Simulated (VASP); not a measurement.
Input of a VASP 6.6.1 run:

The input INCAR:

```
ALGO = Normal
EDIFF = 1E-6
ENCUT = 600
GGA = PE
GGA_COMPAT = F
ISIF = 2
ISMEAR = 0
LASPH = T
LCHARG = F
LREAL = F
LWAVE = F
NBANDS = 35
NELM = 120
PREC = Accurate
SIGMA = 0.15
```

Contents of KPOINTS:

```
k-points
0
Gamma
  3 3 3
```

Contents of POSCAR:

```
AlGa3N2
1.0
    2.2867276351     -3.9035448333      0.0000000000
    2.2867276351      3.9035448333      0.0000000000
    0.0000000000      0.0000000000      5.0709460580
Al Ga N
1 3 2
Direct
    0.0000000000      0.0000000000      0.5000000000
    0.3325004412      0.6674995588      0.5000000000
    0.6674995588      0.3325004412      0.5000000000
    0.0000000000      0.0000000000      0.0000000000
    0.7526823982      0.2473176018      0.0000000000
    0.2473176018      0.7526823982      0.0000000000
```

Potentials or basis: VASP PAW PBE potentials, release 64 (Al, Ga_d, N).

The run is started by

```bash
$ cat potpaw_PBE.64/Al/POTCAR potpaw_PBE.64/Ga_d/POTCAR potpaw_PBE.64/N/POTCAR > POTCAR
$ mpirun -np 1 vasp_std > vasp.out
```

Task: Predict the pressure.

Result: 0.3 GPa.

Task: Predict the largest force.

Result: 0.065 eV/Å.

Task: What does it give for the band gap on the k mesh?

Result: Zero (bands 26 and 27 overlap by 1.29 eV).

Forces on the atoms (eV/Å):
```
Al   0.000  0.000  0.000
Ga   0.000  0.047  0.000
Ga   0.000 -0.047  0.000
Ga   0.000  0.000  0.000
N    0.000  0.065  0.000
N    0.000 -0.065  0.000
```

Caveat: the k points lie up to 0.53 Å⁻¹ apart, too coarse for converged energies and pressures of a metal.

Timing: the PBE single point behind this (6 atoms in its input) needed 47 s of wall time on one MPI rank of Intel Xeon (Emerald Rapids). The host was shared, so the time is rough.
